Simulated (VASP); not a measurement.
# SrCl2 (Fm-3m) in VASP: electric field gradients with PBE

Aim: the electric field gradients of SrCl2 with PBE.

Everything below comes from runs of VASP 6.6.1. Logs are shortened: lines on timing, memory, paths and dates and some standing lists are left out, and cuts for length are marked.

## (1) The cell of the first run

The structure is cubic, space group Fm-3m (No. 225). Conventional cell: a = 6.971 Å, b = 6.971 Å, c = 6.971 Å, α = 90.00°, β = 90.00°, γ = 90.00°. Within 4.0 Å of Sr (site symmetry m-3m) lie 8 Cl at 3.02 Å. Cl (site symmetry -43m) has 4 Sr at 3.02 Å and 6 Cl at 3.49 Å within 4.0 Å.

## (2) Electric field gradients, PBE

INCAR

```
SYSTEM = SrCl2
  ALGO = Normal
  EDIFF = 1E-8
  ENCUT = 400
  GGA = PE
  GGA_COMPAT = .FALSE.
  ISIF = 2
  ISMEAR = 0
  LASPH = .TRUE.
  LCHARG = .FALSE.
  LEFG = .TRUE.
  LREAL = .FALSE.
  LWAVE = .FALSE.
  NBANDS = 19
  NELECT = 23.0
  NELM = 120
  PREC = Accurate
  SIGMA = 0.1
```

KPOINTS

```
k-points
0
G
  4 4 4
  0 0 0
```

POSCAR

```
SrCl2
1.0
    0.0000000000      3.4855000000      3.4855000000
    3.4855000000      0.0000000000      3.4855000000
    3.4855000000      3.4855000000      0.0000000000
Sr Cl
1 2
Direct
    0.0000000000      0.0000000000      0.0000000000
    0.2500000000      0.2500000000      0.2500000000
    0.7500000000      0.7500000000      0.7500000000
```

Potentials or basis: VASP PAW PBE potentials, release 64 (Sr_sv, Cl).

Started as:

```console
$ cat potpaw_PBE.64/Sr_sv/POTCAR potpaw_PBE.64/Cl/POTCAR > POTCAR
$ mpirun -np 1 vasp_std > vasp.out
```

OUTCAR:

```text
SYSTEM = SrCl2
   EDIFF = 1E-8
   ENCUT = 400
   GGA = PE
   ISIF = 2
   ISMEAR = 0
   LASPH = .TRUE.
   LREAL = .FALSE.
   NELECT = 23.0
   NELM = 120
   PREC = Accurate

 ion  position               nearest neighbor table
   1  0.000  0.000  0.000-   3 3.02   3 3.02   3 3.02   2 3.02   3 3.02   2 3.02   2 3.02   2 3.02

   2  0.250  0.250  0.250-   1 3.02   1 3.02   1 3.02   1 3.02
   3  0.750  0.750  0.750-   1 3.02   1 3.02   1 3.02   1 3.02

  LATTYP: Found a face centered cubic cell.
 ALAT       =     6.9710000000

  Lattice vectors:

 A1 = (   0.0000000000,   3.4855000000,   3.4855000000)
 A2 = (   3.4855000000,   0.0000000000,   3.4855000000)
 A3 = (   3.4855000000,   3.4855000000,   0.0000000000)

Analysis of symmetry for initial positions (statically):
=====================================================================
 Subroutine PRICEL returns:
 Original cell was already a primitive cell.

 Routine SETGRP: Setting up the symmetry group for a
 face centered cubic supercell.

 Subroutine GETGRP returns: Found 48 space group operations
 (whereof 48 operations were pure point group operations)
 out of a pool of 48 trial point group operations.

The static configuration has the point symmetry O_h .

Analysis of symmetry for dynamics (positions and initial velocities):
=====================================================================
 Subroutine PRICEL returns:
 Original cell was already a primitive cell.

 Routine SETGRP: Setting up the symmetry group for a
 face centered cubic supercell.

 Subroutine GETGRP returns: Found 48 space group operations
 (whereof 48 operations were pure point group operations)
 out of a pool of 48 trial point group operations.

The dynamic configuration has the point symmetry O_h .

 Subroutine INISYM returns: Found 48 space group operations
 (whereof 48 operations are pure point group operations),
 and found     1 'primitive' translations

----------------------------------------------------------------------------------------

                                     Primitive cell

  volume of cell :      84.6887

  direct lattice vectors                    reciprocal lattice vectors
     0.000000000  3.485500000  3.485500000    -0.143451442  0.143451442  0.143451442
     3.485500000  0.000000000  3.485500000     0.143451442 -0.143451442  0.143451442
     3.485500000  3.485500000  0.000000000     0.143451442  0.143451442 -0.143451442

  length of vectors
     4.929241372  4.929241372  4.929241372     0.248465185  0.248465185  0.248465185

  position of ions in fractional coordinates (direct lattice)
     0.000000000  0.000000000  0.000000000
     0.250000000  0.250000000  0.250000000
     0.750000000  0.750000000  0.750000000

  ion indices of the primitive-cell ions
   primitive index   ion index
                 1           1
                 2           2
                 3           3

----------------------------------------------------------------------------------------

 KPOINTS: k-points

Automatic generation of k-mesh.
 Grid dimensions read from file:
 generate k-points for:    4    4    4

 Generating k-lattice:

  Cartesian coordinates                     Fractional coordinates (reciprocal lattice)
    -0.035862860  0.035862860  0.035862860     0.250000000  0.000000000  0.000000000
     0.035862860 -0.035862860  0.035862860     0.000000000  0.250000000  0.000000000
     0.035862860  0.035862860 -0.035862860     0.000000000  0.000000000  0.250000000

  Length of vectors
     0.062116296  0.062116296  0.062116296

  Shift w.r.t. Gamma in fractional coordinates (k-lattice)
     0.000000000  0.000000000  0.000000000

 Subroutine IBZKPT returns following result:
 ===========================================

 Found      8 irreducible k-points:

 Following reciprocal coordinates:
            Coordinates               Weight
  0.000000  0.000000  0.000000      1.000000
  0.250000  0.000000  0.000000      8.000000
  0.500000  0.000000  0.000000      4.000000
  0.250000  0.250000  0.000000      6.000000
  0.500000  0.250000  0.000000     24.000000
 -0.250000  0.250000  0.000000     12.000000
  0.500000  0.500000  0.000000      3.000000
 -0.250000  0.500000  0.250000      6.000000
   k-points           NKPTS =      8   k-points in BZ     NKDIM =      8   number of bands    NBANDS=     19
   number of dos      NEDOS =    301   number of ions     NIONS =      3
   total plane-waves  NPLWV =  32768
   dimension x,y,z NGX =    32 NGY =   32 NGZ =   32
   dimension x,y,z NGXF=    64 NGYF=   64 NGZF=   64
   ions per type =               1   2
   NGX,Y,Z   is equivalent  to a cutoff of  10.79, 10.79, 10.79 a.u.
   NGXF,Y,Z  is equivalent  to a cutoff of  21.58, 21.58, 21.58 a.u.
 SYSTEM =  SrCl2
   PREC   = accura    normal or accurate (medium, high low for compatibility)
   ISTART =      0    job   : 0-new  1-cont  2-samecut
   ICHARG =      2    charge: 1-file 2-atom 10-const
   ISPIN  =      1    spin polarized calculation?
   LNONCOLLINEAR =      F non collinear calculations
   LSORBIT =      F    spin-orbit coupling
   LASPH  =      T    aspherical Exc in radial PAW
   ENCUT  =  400.0 eV  29.40 Ry    5.42 a.u.   8.04  8.04  8.04*2*pi/ulx,y,z
   NELM   =    120;   NELMIN=  2; NELMDL= -5     # of ELM steps
   EDIFF  = 0.1E-07   stopping-criterion for ELM
   LREAL  =      F    real-space projection
   EDIFFG = 0.1E-06   stopping-criterion for IOM
   NSW    =      0    number of steps for IOM
   IBRION =     -1    ionic relax: 0-MD 1-quasi-New 2-CG
   NFREE  =      0    steps in history (QN), initial steepest desc. (CG)
   ISIF   =      2    stress and relaxation
   ISYM   =      2    0-nonsym 1-usesym 2-fastsym
   POTIM  = 0.5000    time-step for ionic-motion
   TEBEG  =    0.0;   TEEND  =   0.0 temperature during run
   PSTRESS=    0.0 pullay stress
   NELECT =      23.0000    total number of electrons
   NUPDOWN=      -1.0000    fix difference up-down
   EMIN   =  10.00;   EMAX   =-10.00  energy-range for DOS
   EFERMI =   0.00;   METHOD = LEGACY
   ISMEAR =     0;   SIGMA  =   0.10  broadening in eV -4-tet -1-fermi 0-gaus
   EFERMI_NEDOS =   21; number of points for ismear=-14 and -15
   IALGO  =     38    algorithm
   IMIX   =      4    mixing-type and parameters
     AMIX     =   0.40;   BMIX     =  1.00
     AMIX_MAG =   1.60;   BMIX_MAG =  1.00
  volume/ion in A,a.u.               =      28.23       190.50
  Fermi-wavevector in a.u.,A,eV,Ry     =   1.060170  2.003432 15.292423  1.123961
  Thomas-Fermi vector in A             =   2.195542
   LORBIT       =      0    0 simple, 1 ext, 2 COOP (PROOUT), +10 PAW based schemes
   GGA     = PE    functional components
   LHFCALC =     F    Hartree Fock is set to
   AEXX    =    0.0000 exact exchange contribution
   IVDW    =     0    specifies the selected vdW correction
   LEPSILON=     F    determine dielectric tensor
   LRPA    =     F    only Hartree local field effects (RPA)
 non-spin polarized calculation
 Gauss-broadening in eV      SIGMA  =   0.10
  energy-cutoff  :      400.00
  volume of cell :       84.69
 maximum number of plane-waves:      1572
   NGX = 17   NGY = 17   NGZ = 17

 number of electron      23.0000000 magnetization

 Free energy of the ion-electron system (eV)
  ---------------------------------------------------
  ext. energy  EPLUGINS =         0.00000000
  ---------------------------------------------------
  free energy    TOTEN  =       -12.42897282 eV

  energy without entropy =      -12.39379849  energy(sigma->0) =      -12.41138565

 E-fermi :  -0.7829     XC(G=0):  -8.0361

 val. band max:       -0.7848746530   @ k =   0.0000   0.0000   0.0000
 cond. band min:      -0.7808334293   @ k =   0.2500   0.2500   0.0000
 fundamental gap:      0.0040412237
 Fermi energy:        -0.7828971792

 k-point     1 :       0.0000    0.0000    0.0000
  band No.  band energies     occupation
      1     -32.2751      2.00000
      2     -14.2896      2.00000
      3     -14.2896      2.00000
      4     -14.2896      2.00000
      5     -13.8440      2.00000
      6     -13.0801      2.00000
[... 11 lines left out ...]
     18       9.4897      0.00000
     19       9.6592      0.00000
[... 137 lines left out ...]
      3     -14.6506      2.00000
      4     -14.3263      2.00000
      5     -13.0689      2.00000
      6     -13.0689      2.00000
[... 11 lines left out ...]
     18       9.8262      0.00000
     19      11.3423      0.00000

------------------------ aborting loop because EDIFF is reached ----------------------------------------

  FORCE on cell =-STRESS in cart. coord.  units (eV):
  Direction    XX          YY          ZZ          XY          YZ          ZX
  --------------------------------------------------------------------------------------
  -------------------------------------------------------------------------------------
  Total       -5.7010535     -5.7010535     -5.7010535      0.0000000      0.0000000     -0.0000000
  in kB     -107.8550389   -107.8550389   -107.8550389      0.0000000      0.0000000     -0.0000000
  external PRESSURE =    -107.8550389 kB  Pullay stress =       0.0000000 kB

 VOLUME and BASIS-vectors are now :
 -----------------------------------------------------------------------------
  energy-cutoff  :      400.00
  volume of cell :       84.69
      direct lattice vectors                 reciprocal lattice vectors
     0.000000000  3.485500000  3.485500000    -0.143451442  0.143451442  0.143451442
     3.485500000  0.000000000  3.485500000     0.143451442 -0.143451442  0.143451442
     3.485500000  3.485500000  0.000000000     0.143451442  0.143451442 -0.143451442

 POSITION                                       TOTAL-FORCE (eV/Angst)
 -----------------------------------------------------------------------------------
      0.00000      0.00000      0.00000        -0.000000      0.000000     -0.000000
      1.74275      1.74275      1.74275         0.000000      0.000000      0.000000
      5.22825      5.22825      5.22825        -0.000000     -0.000000     -0.000000
 -----------------------------------------------------------------------------------
    total drift:                                0.000000     -0.000000      0.000000

  FREE ENERGIE OF THE ION-ELECTRON SYSTEM (eV)
  ---------------------------------------------------
  free  energy   TOTEN  =       -12.4289728158 eV

  energy  without entropy=      -12.3937984928  energy(sigma->0) =      -12.41138565

 Electric field gradients (V/A^2)
---------------------------------------------------------------------
 ion       V_xx      V_yy      V_zz      V_xy      V_xz      V_yz
---------------------------------------------------------------------
   1      -0.000    -0.000     0.000    -0.000    -0.000    -0.000
   2       0.000    -0.000     0.000    -0.001    -0.001    -0.001
   3       0.000    -0.000     0.000    -0.001    -0.001    -0.001
---------------------------------------------------------------------

 Electric field gradients after diagonalization (V/A^2)
 (convention: |V_zz| > |V_xx| > |V_yy|)
----------------------------------------------------------------------
 ion       V_xx      V_yy      V_zz     asymmetry (V_yy - V_xx)/ V_zz
----------------------------------------------------------------------
   1       0.000     0.000    -0.000       0.000
   2       0.001     0.001    -0.001       0.000
   3       0.001     0.001    -0.001       0.000
----------------------------------------------------------------------

           NMR quadrupolar parameters

 Cq : quadrupolar parameter    Cq=e*Q*V_zz/h
 eta: asymmetry parameters     (V_yy - V_xx)/ V_zz
 Q  : nuclear electric quadrupole moment in mb (millibarn)
----------------------------------------------------------------------
 ion       Cq(MHz)       eta       Q (mb)
----------------------------------------------------------------------
   1      -0.000       0.000       1.000
   2      -0.000       0.000       1.000
   3      -0.000       0.000       1.000
----------------------------------------------------------------------
```

Wall time 15 s (1 thread of Intel Xeon 8259CL, shared host); peak memory 0.18 GiB.

Results:

```
Free energy                             : -12.4290 eV
Largest electric field gradient by atom : under 0.05 V/Å² on every atom
```

Levels at points of the mesh, in eV from the Fermi level:
```csv
k point,band 8,band 9,band 10,band 11,band 12,band 13,band 14,band 15
"(0.00, 0.00, 0.00)",-1.63,-1.63,0.00,0.00,0.00,6.64,7.35,7.35
"(0.50, 0.00, 0.00)",-1.10,-1.03,-0.86,-0.65,-0.65,8.03,8.03,8.73
"(0.50, 0.50, 0.00)",-1.39,-1.39,-0.06,-0.06,0.28,6.85,8.21,9.00
```

Caveat: the k points lie up to 0.39 Å⁻¹ apart, too coarse for converged energies and pressures of a metal; the cell carries a net charge on a neutralising background, which shifts energy and pressure; the cell is charged against a uniform background, so pressure and absolute levels hang on convention; an odd number of electrons without spin polarisation forces a metal; a magnetic or distorted state may lie lower.
